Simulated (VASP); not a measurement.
Runs of VASP 6.6.1 on ZrN. The structure is that of space group Fm-3m (No. 225), or close to it. The cells are those of the table. 

| level | spin | U | cell | k mesh | cutoff (eV) | smearing | gap on the mesh (eV) | pressure (GPa) | moment (μB) |
| --- | --- | --- | --- | --- | --- | --- | --- | --- | --- |
| PBE | collinear, zero start | - | a = 3.245 Å, angles 60.0°, 2 atoms | 8 × 8 × 8 | 600 | gaussian 0.1 eV | none | 1.4 | 0.00 |
| PBE+U | off | Zr d U = 2.7 eV | a = 3.245 Å, angles 60.0°, 2 atoms | 7 × 7 × 7 | 600 | fermi-dirac 0.051704 eV | none | 9.3 | - |
| PBE | non-collinear, zero start, SOC | - | a = 3.245 Å, angles 60.0°, 2 atoms | 4 × 4 × 4 | 600 | gaussian 0.1 eV | - | 1.4 | 0.00 |
| RPBE | non-collinear, zero start, SOC | - | a = 3.245 Å, angles 60.0°, 2 atoms | 8 × 8 × 8 | 600 | fermi-dirac 0.1 eV | - | 5.3 | 0.00 |
| PBE | off | - | a = 3.247, b = 3.224, c = 3.217 Å, angles 60.8, 60.2, 59.9°, 2 atoms | 8 × 8 × 8 | 600 | gaussian 0.1 eV | none | 3.4 | - |
| PBE | off | - | a = 3.245 Å, angles 60.0°, 2 atoms | 4 × 4 × 4, shifted | 600 | gaussian 0.1 eV | none | 1.4 | - |
| PBE | collinear | - | a = 3.245 Å, angles 60.0°, 2 atoms | 8 × 8 × 8 | 600 | methfessel-paxton 0.13 eV | none | 1.4 | 0.00 |
| r2SCAN | off | - | a = 3.245 Å, angles 60.0°, 2 atoms | 8 × 8 × 8 | 660 | gaussian 0.1 eV | none | (a) | - |

Alike in all rows: task single point; potentials or basis VASP PAW PBE potentials, release 64 (Zr_sv, N).

Problem. Estimate the missing entries.

Solution. (a) 0.1.

Caveats: some runs use coarse meshes; the cell stands under pressure (at least some runs); the PAW data sets were made with another functional, which shifts forces and pressure a little (at least some runs); U without spin polarisation on a metal has little footing (at least some runs).

A k mesh can miss the band edges, and rows without SOC leave out spin-orbit coupling on Zr.

A gap of «none» marks levels without a gap at the run's occupations.

Wall times with 2 atoms in the input: PBE+U single point, 22 s; PBE single point with spin-orbit coupling, 57 s; RPBE single point with spin-orbit coupling, 1.9 min; PBE single point (4 runs), 72 s to 3.6 min each; r2SCAN single point, 2.6 min. They ran on one MPI rank of Intel Xeon 8259CL. Launch command of the longest: `mpirun -np 1 vasp_std > vasp.out`. This isn't a like-for-like benchmark. The hosts were shared, so the times are rough.
